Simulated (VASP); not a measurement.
# SiC (P6_3mc) in VASP: single point with PBE

Aim: the single point of SiC with PBE.

Everything below comes from runs of VASP 6.6.1. Logs are shortened: lines on timing, memory, paths and dates and some standing lists are left out, and cuts for length are marked.

## (1) The cell of the first run

It takes space group P6_3mc (No. 186, hexagonal). The conventional cell has a = 3.092 Å, b = 3.092 Å, c = 5.074 Å, α = 90.00°, β = 90.00°, γ = 120.00°. Within 2.5 Å of Si (site symmetry 3m) lie 4 C at 1.89 to 1.91 Å. C (site symmetry 3m) has 4 Si at 1.89 to 1.91 Å within 2.5 Å.

## (2) Single point, PBE

The input, INCAR:

```
SYSTEM = SiC
  PREC = Accurate
  ENCUT = 600
  EDIFF = 1E-6
  ISMEAR = 0
  SIGMA = 0.02
  LREAL = .False.
  LASPH = .True.
  NELM = 120
  ALGO = Normal
  ISIF = 2
  LWAVE = .False.
  LCHARG = .True.
  GGA = PE
  LELF = .True.
  LVHAR = .True.
  NBANDS = 16
  GGA_COMPAT = .False.
```

The input, KPOINTS:

```
Automatic mesh
0
Gamma
  12 12 6
  0 0 0
```

The input, POSCAR:

```
SiC
1.0
    3.0919054416      0.0000000000      0.0000000000
   -1.5459527208      2.6776686585      0.0000000000
    0.0000000000      0.0000000000      5.0742421279
Si C
2 2
Direct
    0.3333333333      0.6666666667      0.0005820815
    0.6666666667      0.3333333333      0.5005820815
    0.3333333333      0.6666666667      0.3764179185
    0.6666666667      0.3333333333      0.8764179185
```

Potentials or basis: VASP PAW PBE potentials, release 64 (Si, C).

The run is started by

```sh
> cat potpaw_PBE.64/Si/POTCAR potpaw_PBE.64/C/POTCAR > POTCAR
> mpirun -np 1 vasp_std > vasp.out
```

OUTCAR:

```text
SYSTEM = SiC
   PREC = Accurate
   ENCUT = 600
   EDIFF = 1E-6
   ISMEAR = 0
   LREAL = .False.
   LASPH = .True.
   NELM = 120
   ISIF = 2
   GGA = PE

 ion  position               nearest neighbor table
   1  0.333  0.667  0.001-   4 1.89   4 1.89   4 1.89   3 1.91   2 3.10   2 3.10   2 3.10   2 3.10
                             2 3.10   2 3.10
   2  0.667  0.333  0.501-   3 1.89   3 1.89   3 1.89   4 1.91   1 3.10   1 3.10   1 3.10   1 3.10
                             1 3.10   1 3.10
   3  0.333  0.667  0.376-   2 1.89   2 1.89   2 1.89   1 1.91
   4  0.667  0.333  0.876-   1 1.89   1 1.89   1 1.89   2 1.91

  LATTYP: Found a hexagonal cell.
 ALAT       =     3.0919054416
 C/A-ratio  =     1.6411375521

  Lattice vectors:

 A1 = (   3.0919054416,   0.0000000000,   0.0000000000)
 A2 = (  -1.5459527208,   2.6776686585,   0.0000000000)
 A3 = (   0.0000000000,   0.0000000000,   5.0742421279)

Analysis of symmetry for initial positions (statically):
=====================================================================
 Subroutine PRICEL returns:
 Original cell was already a primitive cell.

 Routine SETGRP: Setting up the symmetry group for a
 hexagonal supercell.

 Subroutine GETGRP returns: Found 12 space group operations
 (whereof  6 operations were pure point group operations)
 out of a pool of 24 trial point group operations.

The static configuration has the point symmetry C_3v.
 The point group associated with its full space group is C_6v.

Analysis of symmetry for dynamics (positions and initial velocities):
=====================================================================
 Subroutine PRICEL returns:
 Original cell was already a primitive cell.

 Routine SETGRP: Setting up the symmetry group for a
 hexagonal supercell.

 Subroutine GETGRP returns: Found 12 space group operations
 (whereof  6 operations were pure point group operations)
 out of a pool of 24 trial point group operations.

The dynamic configuration has the point symmetry C_3v.
 The point group associated with its full space group is C_6v.

 Subroutine INISYM returns: Found 12 space group operations
 (whereof  6 operations are pure point group operations),
 and found     1 'primitive' translations

----------------------------------------------------------------------------------------

                                     Primitive cell

  volume of cell :      42.0101

  direct lattice vectors                    reciprocal lattice vectors
     3.091905442  0.000000000  0.000000000     0.323425156  0.186729601  0.000000000
    -1.545952721  2.677668659  0.000000000     0.000000000  0.373459202  0.000000000
     0.000000000  0.000000000  5.074242128     0.000000000  0.000000000  0.197073765

  length of vectors
     3.091905442  3.091905442  5.074242128     0.373459202  0.373459202  0.197073765

  position of ions in fractional coordinates (direct lattice)
     0.333333333  0.666666667  0.000582081
     0.666666667  0.333333333  0.500582081
     0.333333333  0.666666667  0.376417919
     0.666666667  0.333333333  0.876417919

  ion indices of the primitive-cell ions
   primitive index   ion index
                 1           1
                 2           2
                 3           3
                 4           4

----------------------------------------------------------------------------------------

 KPOINTS: Automatic mesh

Automatic generation of k-mesh.
 Grid dimensions read from file:
 generate k-points for:   12   12    6

 Generating k-lattice:

  Cartesian coordinates                     Fractional coordinates (reciprocal lattice)
     0.026952096  0.015560800  0.000000000     0.083333333  0.000000000  0.000000000
     0.000000000  0.031121600  0.000000000     0.000000000  0.083333333  0.000000000
     0.000000000  0.000000000  0.032845627     0.000000000  0.000000000  0.166666667

  Length of vectors
     0.031121600  0.031121600  0.032845627

  Shift w.r.t. Gamma in fractional coordinates (k-lattice)
     0.000000000  0.000000000  0.000000000

 Subroutine IBZKPT returns following result:
 ===========================================

 Found     76 irreducible k-points:

 Following reciprocal coordinates:
            Coordinates               Weight
  0.000000  0.000000  0.000000      1.000000
  0.083333 -0.000000  0.000000      6.000000
  0.166667  0.000000  0.000000      6.000000
  0.250000 -0.000000  0.000000      6.000000
  0.333333  0.000000  0.000000      6.000000
  0.416667 -0.000000  0.000000      6.000000
[... 16 lines left out ...]
  0.250000 -0.000000  0.166667     12.000000
  0.333333  0.000000  0.166667     12.000000
 [... further k-points ...]
   k-points           NKPTS =     76   k-points in BZ     NKDIM =     76   number of bands    NBANDS=     16
   number of dos      NEDOS =    301   number of ions     NIONS =      4
   total plane-waves  NPLWV =  32928
   dimension x,y,z NGX =    28 NGY =   28 NGZ =   42
   dimension x,y,z NGXF=    56 NGYF=   56 NGZF=   84
   ions per type =               2   2
   NGX,Y,Z   is equivalent  to a cutoff of  15.06, 15.06, 13.76 a.u.
   NGXF,Y,Z  is equivalent  to a cutoff of  30.11, 30.11, 27.52 a.u.
 SYSTEM =  SiC
   PREC   = accura    normal or accurate (medium, high low for compatibility)
   ISTART =      0    job   : 0-new  1-cont  2-samecut
   ICHARG =      2    charge: 1-file 2-atom 10-const
   ISPIN  =      1    spin polarized calculation?
   LNONCOLLINEAR =      F non collinear calculations
   LSORBIT =      F    spin-orbit coupling
   LASPH  =      T    aspherical Exc in radial PAW
   ENCUT  =  600.0 eV  44.10 Ry    6.64 a.u.   6.18  6.18 10.13*2*pi/ulx,y,z
   NELM   =    120;   NELMIN=  2; NELMDL= -5     # of ELM steps
   EDIFF  = 0.1E-05   stopping-criterion for ELM
   LREAL  =      F    real-space projection
   EDIFFG = 0.1E-04   stopping-criterion for IOM
   NSW    =      0    number of steps for IOM
   IBRION =     -1    ionic relax: 0-MD 1-quasi-New 2-CG
   NFREE  =      0    steps in history (QN), initial steepest desc. (CG)
   ISIF   =      2    stress and relaxation
   ISYM   =      2    0-nonsym 1-usesym 2-fastsym
   POTIM  = 0.5000    time-step for ionic-motion
   TEBEG  =    0.0;   TEEND  =   0.0 temperature during run
   PSTRESS=    0.0 pullay stress
   NELECT =      16.0000    total number of electrons
   NUPDOWN=      -1.0000    fix difference up-down
   EMIN   =  10.00;   EMAX   =-10.00  energy-range for DOS
   EFERMI =   0.00;   METHOD = LEGACY
   ISMEAR =     0;   SIGMA  =   0.02  broadening in eV -4-tet -1-fermi 0-gaus
   EFERMI_NEDOS =   21; number of points for ismear=-14 and -15
   IALGO  =     38    algorithm
   IMIX   =      4    mixing-type and parameters
     AMIX     =   0.40;   BMIX     =  1.00
     AMIX_MAG =   1.60;   BMIX_MAG =  1.00
  volume/ion in A,a.u.               =      10.50        70.87
  Fermi-wavevector in a.u.,A,eV,Ry     =   1.186670  2.242482 19.159540  1.408186
  Thomas-Fermi vector in A             =   2.322838
   LORBIT       =      0    0 simple, 1 ext, 2 COOP (PROOUT), +10 PAW based schemes
   GGA     = PE    functional components
   LHFCALC =     F    Hartree Fock is set to
   AEXX    =    0.0000 exact exchange contribution
   IVDW    =     0    specifies the selected vdW correction
   LEPSILON=     F    determine dielectric tensor
   LRPA    =     F    only Hartree local field effects (RPA)
 non-spin polarized calculation
 Gauss-broadening in eV      SIGMA  =   0.02
  energy-cutoff  :      600.00
  volume of cell :       42.01
 maximum number of plane-waves:      1420
 NGX is ok and might be reduce to    28

 number of electron      16.0000000 magnetization

 Free energy of the ion-electron system (eV)
  ---------------------------------------------------
  ext. energy  EPLUGINS =         0.00000000
  ---------------------------------------------------
  free energy    TOTEN  =       -30.11300166 eV

  energy without entropy =      -30.11300166  energy(sigma->0) =      -30.11300166

 E-fermi :   8.2510     XC(G=0): -11.2827

 val. band max:        8.0836361684   @ k =   0.0000   0.0000   0.0000
 cond. band min:      10.3875579447   @ k =   0.3333   0.3333   0.0000
 fundamental gap:      2.3039217762
 Fermi energy:         8.2509792508

 k-point     1 :       0.0000    0.0000    0.0000
  band No.  band energies     occupation
      1      -7.3617      2.00000
      2      -3.8527      2.00000
      3      -0.5246      2.00000
      4       6.7744      2.00000
      5       6.7744      2.00000
      6       7.9736      2.00000
[... 8 lines left out ...]
     15      16.9322      0.00000
     16      19.2968      0.00000

 k-point     2 :       0.0833   -0.0000    0.0000
  band No.  band energies     occupation
      1      -7.2427      2.00000
      2      -3.7510      2.00000
      3      -0.4156      2.00000
      4       6.0941      2.00000
      5       6.5666      2.00000
      6       7.6197      2.00000
[... 8 lines left out ...]
     15      17.2338      0.00000
     16      18.4301      0.00000

 k-point     3 :       0.1667    0.0000    0.0000
  band No.  band energies     occupation
      1      -6.8887      2.00000
      2      -3.4550      2.00000
      3      -0.0979      2.00000
      4       4.6197      2.00000
      5       6.0961      2.00000
      6       6.5061      2.00000
[... 8 lines left out ...]
     15      17.5664      0.00000
     16      17.9035      0.00000

 k-point     4 :       0.2500   -0.0000    0.0000
  band No.  band energies     occupation
      1      -6.3111      2.00000
      2      -3.0016      2.00000
      3       0.3789      2.00000
      4       3.0206      2.00000
      5       5.1282      2.00000
      6       5.5847      2.00000
[... 8 lines left out ...]
     15      18.0453      0.00000
     16      18.8044      0.00000
[... 324 lines left out ...]
 k-point    22 :       0.1667    0.0000    0.1667
  band No.  band energies     occupation
      1      -6.7561      2.00000
      2      -3.9633      2.00000
      3       0.6041      2.00000
      4       4.7407      2.00000
      5       6.1214      2.00000
      6       6.1858      2.00000
[... 8 lines left out ...]
     15      17.7358      0.00000
     16      18.2673      0.00000

 k-point    23 :       0.2500   -0.0000    0.1667
  band No.  band energies     occupation
      1      -6.1806      2.00000
      2      -3.4731      2.00000
      3       0.9629      2.00000
      4       3.2241      2.00000
      5       4.7434      2.00000
      6       5.6812      2.00000
[... 8 lines left out ...]
     15      18.7507      0.00000
     16      18.7716      0.00000

 k-point    24 :       0.3333    0.0000    0.1667
  band No.  band energies     occupation
      1      -5.4116      2.00000
      2      -2.8958      2.00000
      3       0.8009      2.00000
      4       2.5080      2.00000
      5       3.3294      2.00000
      6       5.2621      2.00000
[... 8 lines left out ...]
     15      19.2414      0.00000
     16      20.0218      0.00000

 [... further k-points ...]

------------------------ aborting loop because EDIFF is reached ----------------------------------------

  FORCE on cell =-STRESS in cart. coord.  units (eV):
  Direction    XX          YY          ZZ          XY          YZ          ZX
  --------------------------------------------------------------------------------------
  -------------------------------------------------------------------------------------
  Total       -0.0475324     -0.0475324     -0.0448475      0.0000000     -0.0000000      0.0000000
  in kB       -1.8127848     -1.8127848     -1.7103878      0.0000000     -0.0000000      0.0000000
  external PRESSURE =      -1.7786525 kB  Pullay stress =       0.0000000 kB

 VOLUME and BASIS-vectors are now :
 -----------------------------------------------------------------------------
  energy-cutoff  :      600.00
  volume of cell :       42.01
      direct lattice vectors                 reciprocal lattice vectors
     3.091905442  0.000000000  0.000000000     0.323425156  0.186729601  0.000000000
    -1.545952721  2.677668659  0.000000000     0.000000000  0.373459202  0.000000000
     0.000000000  0.000000000  5.074242128     0.000000000  0.000000000  0.197073765

 POSITION                                       TOTAL-FORCE (eV/Angst)
 -----------------------------------------------------------------------------------
     -0.00000      1.78511      0.00295        -0.000000     -0.000000     -0.000126
      1.54595      0.89256      2.54007         0.000000     -0.000000     -0.000126
     -0.00000      1.78511      1.91004        -0.000000     -0.000000      0.000126
      1.54595      0.89256      4.44716        -0.000000      0.000000      0.000126
 -----------------------------------------------------------------------------------
    total drift:                               -0.000000      0.000000     -0.000162

  FREE ENERGIE OF THE ION-ELECTRON SYSTEM (eV)
  ---------------------------------------------------
  free  energy   TOTEN  =       -30.1130016560 eV

  energy  without entropy=      -30.1130016560  energy(sigma->0) =      -30.11300166
```

Run time: 90 s. Hardware: 1 thread of Intel Xeon 8481C, shared host; peak memory 0.2 GiB.

Results:

```
Free energy            : -30.1130 eV
Pressure               : -0.2 GPa
Band gap on the k mesh : 2.30 eV (least direct gap 3.94 eV)
```

Levels at points of the mesh, in eV from the valence-band top:
| k point | band 4 | band 5 | band 6 | band 7 | band 8 | band 9 | band 10 | band 11 | band 12 | band 13 |
| --- | --- | --- | --- | --- | --- | --- | --- | --- | --- | --- |
| (0.00, 0.00, 0.00) | -1.31 | -1.31 | -0.11 | 0.00 | 0.00 | 4.67 | 6.04 | 6.58 | 6.58 | 7.62 |
| (0.50, 0.00, 0.00) | -6.25 | -5.37 | -3.29 | -3.24 | -1.19 | 2.75 | 4.21 | 6.76 | 7.07 | 9.91 |
| (0.00, 0.00, 0.50) | -4.41 | -0.71 | -0.71 | -0.71 | -0.71 | 5.76 | 5.76 | 7.27 | 7.27 | 7.27 |
| (0.50, 0.00, 0.50) | -8.19 | -2.42 | -2.42 | -2.31 | -2.31 | 3.25 | 3.25 | 5.19 | 5.19 | 10.26 |

A k mesh can miss the band edges.
